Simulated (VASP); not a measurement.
# In4O5 (P1) in VASP: single point with HSE06

Aim: the single point of In4O5 with HSE06.

All numbers are computed with VASP 6.6.1; they aren't measurements. Logs are shortened: lines on timing, memory, paths and dates and some standing lists are left out, and cuts for length are marked.

### Step 1. The cell of the first run

The typed cell holds 9 atoms: a = 5.782 Å, b = 5.782 Å, c = 5.782 Å, α = 56.65°, β = 56.65°, γ = 56.65°.

### Step 2. Single point, HSE06

Input file POSCAR:

```
In4O5
1.0
    2.7435000000      1.5839600000      4.8366670000
   -2.7435000000      1.5839600000      4.8366670000
    0.0000000000     -3.1679210000      4.8366670000
In O
4 5
Direct
    0.5008220000      0.4241830000      0.5807750000
    0.2816400000      0.2166990000      0.3717710000
    0.7801650000      0.7050170000      0.8740530000
    0.9918550000      0.9290500000      0.0889180000
    0.6886270000      0.0243020000      0.4809650000
    0.0844860000      0.3120700000      0.7779890000
    0.3849580000      0.6148560000      0.1884030000
    0.5912070000      0.1219720000      0.9801570000
    0.1898960000      0.8220450000      0.6818560000
```

Input file INCAR.step1:

```
PREC = Accurate ; ENCUT = 520
EDIFF = 1E-5 ; ISMEAR = 0
SIGMA = 0.01 ; LREAL = False
LASPH = True ; NELM = 120
ALGO = Normal ; ISIF = 2
LWAVE = True ; LCHARG = False
GGA = PE ; NELECT = 80.0
NBANDS = 51 ; GGA_COMPAT = False
```

Input file INCAR.step2:

```
PREC = Accurate ; ENCUT = 520
EDIFF = 1E-6 ; ISMEAR = 0
SIGMA = 0.01 ; LREAL = False
LASPH = True ; NELM = 120
ALGO = Normal ; ISIF = 2
LWAVE = False ; LCHARG = False
GGA = PE ; LHFCALC = True
HFSCREEN = 0.2079 ; PRECFOCK = Fast
ISTART = 1 ; NELECT = 80.0
NBANDS = 51 ; GGA_COMPAT = False
```

Input file KPOINTS:

```
Automatic mesh
0
Gamma
  1 1 1
```

Potentials or basis: VASP PAW PBE potentials, release 64 (In_d, O).

The run is started by

```console
$ cat potpaw_PBE.64/In_d/POTCAR potpaw_PBE.64/O/POTCAR > POTCAR
$ cp INCAR.step1 INCAR
$ mpirun -np 1 vasp_gam > vasp.out
$ cp INCAR.step2 INCAR
$ mpirun -np 1 vasp_gam > vasp.out
```

OUTCAR:

```text
PREC = Accurate
   ENCUT = 520
   EDIFF = 1E-6
   ISMEAR = 0
   LREAL = False
   LASPH = True
   NELM = 120
   ISIF = 2
   GGA = PE
   LHFCALC = True
   HFSCREEN = 0.2079
   PRECFOCK = Fast
   ISTART = 1
   NELECT = 80.0

 ion  position               nearest neighbor table
   1  0.501  0.424  0.581-   8 2.13   9 2.15   5 2.21   7 2.22   6 2.32   2 3.07   3 3.21   3 3.26
                             3 3.27   2 3.59   2 3.64   2 3.64   4 3.93   4 3.97   4 3.98   4 3.99
   2  0.282  0.217  0.372-   8 2.11   9 2.12   6 2.22   7 2.22   5 2.27   1 3.07   4 3.23   4 3.24
                             4 3.26   1 3.59   1 3.64   1 3.64   3 3.93   3 3.95   3 3.98   3 3.99
   3  0.780  0.705  0.874-   6 2.12   5 2.12   7 2.12   9 2.31   8 2.32   4 3.15   1 3.21   1 3.26
                             1 3.27   4 3.56   4 3.60   4 3.61   2 3.93   2 3.95   2 3.98   2 3.99
   4  0.992  0.929  0.089-   6 2.07   5 2.11   7 2.13   8 2.24   9 2.26   3 3.15   2 3.23   2 3.24
                             2 3.26   3 3.56   3 3.60   3 3.61   1 3.93   1 3.97   1 3.98   1 3.99
   5  0.689  0.024  0.481-   4 2.11   3 2.12   1 2.21   2 2.27
   6  0.084  0.312  0.778-   4 2.07   3 2.12   2 2.22   1 2.32
   7  0.385  0.615  0.188-   3 2.12   4 2.13   2 2.22   1 2.22
   8  0.591  0.122  0.980-   2 2.11   1 2.13   4 2.24   3 2.32
   9  0.190  0.822  0.682-   2 2.12   1 2.15   4 2.26   3 2.31

  LATTYP: Found a trigonal (rhomboedric) cell.
 ALAT       =     5.7817877167
 COS(alpha) =     0.5496858016

  Lattice vectors:

 A1 = (   2.7435000000,   1.5839600000,   4.8366670000)
 A2 = (  -2.7435000000,   1.5839600000,   4.8366670000)
 A3 = (   0.0000000000,  -3.1679210000,   4.8366670000)

Analysis of symmetry for initial positions (statically):
=====================================================================
 Subroutine PRICEL returns:
 Original cell was already a primitive cell.

 Routine SETGRP: Setting up the symmetry group for a
 trigonal (rhombohedral) supercell.

 Subroutine GETGRP returns: Found  1 space group operations
 (whereof  1 operations were pure point group operations)
 out of a pool of 12 trial point group operations.

The static configuration has the point symmetry C_1 .

Analysis of symmetry for dynamics (positions and initial velocities):
=====================================================================
 Subroutine PRICEL returns:
 Original cell was already a primitive cell.

 Routine SETGRP: Setting up the symmetry group for a
 trigonal (rhombohedral) supercell.

 Subroutine GETGRP returns: Found  1 space group operations
 (whereof  1 operations were pure point group operations)
 out of a pool of 12 trial point group operations.

The dynamic configuration has the point symmetry C_1 .

 Subroutine INISYM returns: Found  1 space group operations
 (whereof  1 operations are pure point group operations),
 and found     1 'primitive' translations

----------------------------------------------------------------------------------------

                                     Primitive cell

  volume of cell :     126.1092

  direct lattice vectors                    reciprocal lattice vectors
     2.743500000  1.583960000  4.836667000     0.182248952  0.105221490  0.068917990
    -2.743500000  1.583960000  4.836667000    -0.182248952  0.105221490  0.068917990
     0.000000000 -3.167921000  4.836667000     0.000000000 -0.210442980  0.068917968

  length of vectors
     5.781787717  5.781787717  5.781787884     0.221440583  0.221440583  0.221440589

  position of ions in fractional coordinates (direct lattice)
     0.500822000  0.424183000  0.580775000
     0.281640000  0.216699000  0.371771000
     0.780165000  0.705017000  0.874053000
     0.991855000  0.929050000  0.088918000
     0.688627000  0.024302000  0.480965000
     0.084486000  0.312070000  0.777989000
     0.384958000  0.614856000  0.188403000
     0.591207000  0.121972000  0.980157000
     0.189896000  0.822045000  0.681856000

  ion indices of the primitive-cell ions
   primitive index   ion index
                 1           1
                 2           2
                 3           3
                 4           4
                 5           5
                 6           6
                 7           7
                 8           8
                 9           9

----------------------------------------------------------------------------------------

 KPOINTS: Automatic mesh

Automatic generation of k-mesh.
 Grid dimensions read from file:
 generate k-points for:    1    1    1

 Generating k-lattice:

  Cartesian coordinates                     Fractional coordinates (reciprocal lattice)
     0.182248952  0.105221490  0.068917990     1.000000000 -0.000000000  0.000000000
    -0.182248952  0.105221490  0.068917990    -0.000000000  1.000000000  0.000000000
     0.000000000 -0.210442980  0.068917968     0.000000000  0.000000000  1.000000000

  Length of vectors
     0.221440583  0.221440583  0.221440589

  Shift w.r.t. Gamma in fractional coordinates (k-lattice)
     0.000000000  0.000000000  0.000000000

 Subroutine IBZKPT returns following result:
 ===========================================

 Found      1 irreducible k-points:

 Following reciprocal coordinates:
            Coordinates               Weight
  0.000000  0.000000  0.000000      1.000000
   k-points           NKPTS =      1   k-points in BZ     NKDIM =      1   number of bands    NBANDS=     51
   number of dos      NEDOS =    301   number of ions     NIONS =      9
   total plane-waves  NPLWV = 110592
   dimension x,y,z NGX =    48 NGY =   48 NGZ =   48
   dimension x,y,z NGXF=    96 NGYF=   96 NGZF=   96
   ions per type =               4   5
   NGX,Y,Z   is equivalent  to a cutoff of  13.80, 13.80, 13.80 a.u.
   NGXF,Y,Z  is equivalent  to a cutoff of  27.60, 27.60, 27.60 a.u.
 SYSTEM =  unknown system
   PREC   = accura    normal or accurate (medium, high low for compatibility)
   ISTART =      1    job   : 0-new  1-cont  2-samecut
   ICHARG =      0    charge: 1-file 2-atom 10-const
   ISPIN  =      1    spin polarized calculation?
   LNONCOLLINEAR =      F non collinear calculations
   LSORBIT =      F    spin-orbit coupling
   LASPH  =      T    aspherical Exc in radial PAW
   ENCUT  =  520.0 eV  38.22 Ry    6.18 a.u.  10.75 10.75 10.75*2*pi/ulx,y,z
   NELM   =    120;   NELMIN=  2; NELMDL=  0     # of ELM steps
   EDIFF  = 0.1E-05   stopping-criterion for ELM
   LREAL  =      F    real-space projection
   EDIFFG = 0.1E-04   stopping-criterion for IOM
   NSW    =      0    number of steps for IOM
   IBRION =     -1    ionic relax: 0-MD 1-quasi-New 2-CG
   NFREE  =      0    steps in history (QN), initial steepest desc. (CG)
   ISIF   =      2    stress and relaxation
   ISYM   =      3    0-nonsym 1-usesym 2-fastsym
   POTIM  = 0.5000    time-step for ionic-motion
   TEBEG  =    0.0;   TEEND  =   0.0 temperature during run
   PSTRESS=    0.0 pullay stress
   NELECT =      80.0000    total number of electrons
   NUPDOWN=      -1.0000    fix difference up-down
   EMIN   =  10.00;   EMAX   =-10.00  energy-range for DOS
   EFERMI =   0.00;   METHOD = LEGACY
   ISMEAR =     0;   SIGMA  =   0.01  broadening in eV -4-tet -1-fermi 0-gaus
   EFERMI_NEDOS =   21; number of points for ismear=-14 and -15
   IALGO  =     38    algorithm
   IMIX   =      1    mixing-type and parameters
     AMIX     =   0.40;   BMIX     =  1.00
     AMIX_MAG =   1.60;   BMIX_MAG =  1.00
  volume/ion in A,a.u.               =      14.01        94.56
  Fermi-wavevector in a.u.,A,eV,Ry     =   1.406660  2.658203 26.921759  1.978693
  Thomas-Fermi vector in A             =   2.528998
   LORBIT       =      0    0 simple, 1 ext, 2 COOP (PROOUT), +10 PAW based schemes
   GGA     = PE    functional components
   LHFCALC =     T    Hartree Fock is set to
   PRECFOCK=fast      Normal, Fast or Accurate (Low or Medium for compatibility)
   ENCUT4O =  -1.0   cutoff for four orbital integrals eV
   NKREDX  =     1    reduce k-point grid by
   NKREDY  =     1    reduce k-point grid by
   NKREDZ  =     1    reduce k-point grid by
   AEXX    =    0.2500 exact exchange contribution
   HFSCREEN=    0.2079 screening length (either q_TF or 0.3 A-1)
   HFSCREENC=   0.2079 screening length for correlation (either q_TF or 0.3 A-1)
   ENCUTFOCK=  -1.0 apply spherical cutoff to Coloumb kernel
   IVDW    =     0    specifies the selected vdW correction
   LEPSILON=     F    determine dielectric tensor
   LRPA    =     F    only Hartree local field effects (RPA)
 non-spin polarized calculation
 Gauss-broadening in eV      SIGMA  =   0.01
  energy-cutoff  :      520.00
  volume of cell :      126.11
 maximum number of plane-waves:      1680
 NGX is ok and might be reduce to    42

 number of electron      80.0000000 magnetization

 Free energy of the ion-electron system (eV)
  ---------------------------------------------------
  ext. energy  EPLUGINS =         0.00000000
  ---------------------------------------------------
  free energy    TOTEN  =       -71.86972789 eV

  energy without entropy =      -71.86972789  energy(sigma->0) =      -71.86972789

 E-fermi :   3.9628     XC(G=0):  -8.7313

 val. band max:        3.8611108277   @ k =   0.0000   0.0000   0.0000
 cond. band min:       5.0166061332   @ k =   0.0000   0.0000   0.0000
 fundamental gap:      1.1554953055
 Fermi energy:         3.9627669503

 k-point     1 :       0.0000    0.0000    0.0000
  band No.  band energies     occupation
      1     -14.9756      2.00000
      2     -14.3359      2.00000
      3     -14.1365      2.00000
      4     -13.9923      2.00000
      5     -13.7974      2.00000
      6      -9.2957      2.00000
[... 43 lines left out ...]
     50      15.9246      0.00000
     51      16.0243      0.00000

------------------------ aborting loop because EDIFF is reached ----------------------------------------

  FORCE on cell =-STRESS in cart. coord.  units (eV):
  Direction    XX          YY          ZZ          XY          YZ          ZX
  --------------------------------------------------------------------------------------
  -------------------------------------------------------------------------------------
  Total      -24.4913933    -23.4970190    -27.7332495     -2.4224611      1.5377651      0.7508633
  in kB     -311.1554200   -298.5222083   -352.3421795    -30.7766033     19.5368204      9.5394813
  external PRESSURE =    -320.6732693 kB  Pullay stress =       0.0000000 kB

 VOLUME and BASIS-vectors are now :
 -----------------------------------------------------------------------------
  energy-cutoff  :      520.00
  volume of cell :      126.11
      direct lattice vectors                 reciprocal lattice vectors
     2.743500000  1.583960000  4.836667000     0.182248952  0.105221490  0.068917990
    -2.743500000  1.583960000  4.836667000    -0.182248952  0.105221490  0.068917990
     0.000000000 -3.167921000  4.836667000     0.000000000 -0.210442980  0.068917968

 POSITION                                       TOTAL-FORCE (eV/Angst)
 -----------------------------------------------------------------------------------
      0.21026     -0.37468      7.28296        -0.833096     -0.794817     -0.100692
      0.17817     -0.38839      4.20843         0.682290      0.152493      0.114248
      0.20617     -0.41646     11.41083        -0.912647      0.640529     -0.954884
      0.17231      2.76095      9.72084         0.282974      0.736235      0.923282
      1.82258     -0.39441      5.77447         0.608348      0.210995      0.213662
     -0.62438     -1.83648      5.68088        -0.657769      0.390967      0.113475
     -0.63073      0.98682      5.74701         0.343088     -0.229571      0.362835
      1.28735     -1.97541      8.19010         0.100937     -0.360959      0.092429
     -1.73430     -0.55719      8.19233         0.385875     -0.745872     -0.764356
 -----------------------------------------------------------------------------------
    total drift:                                0.000533      0.000142      0.000381

  FREE ENERGIE OF THE ION-ELECTRON SYSTEM (eV)
  ---------------------------------------------------
  free  energy   TOTEN  =       -71.8697278872 eV

  energy  without entropy=      -71.8697278872  energy(sigma->0) =      -71.86972789
```

Run time: 2.3 min. Hardware: 1 thread of Intel Xeon 8481C, shared host; peak memory 0.42 GiB.

What came out:

- Free energy: -71.8697 eV
- Largest force: 1.468 eV/Å

Forces on the atoms (eV/Å):
```
In  -0.833 -0.795 -0.101
In   0.682  0.152  0.114
In  -0.913  0.641 -0.955
In   0.283  0.736  0.923
O    0.608  0.211  0.214
O   -0.658  0.391  0.113
O    0.343 -0.230  0.363
O    0.101 -0.361  0.092
O    0.386 -0.746 -0.764
```

Caveat: the k points lie up to 1.39 Å⁻¹ apart, too coarse for converged energies, forces and pressures; the cell carries a net charge on a neutralising background, which shifts energy and pressure; the cell is charged against a uniform background, so pressure and absolute levels hang on convention; the PAW data sets were made with another functional, which shifts forces and pressure a little; spin-orbit coupling is left out, which moves the levels of the heavy elements.
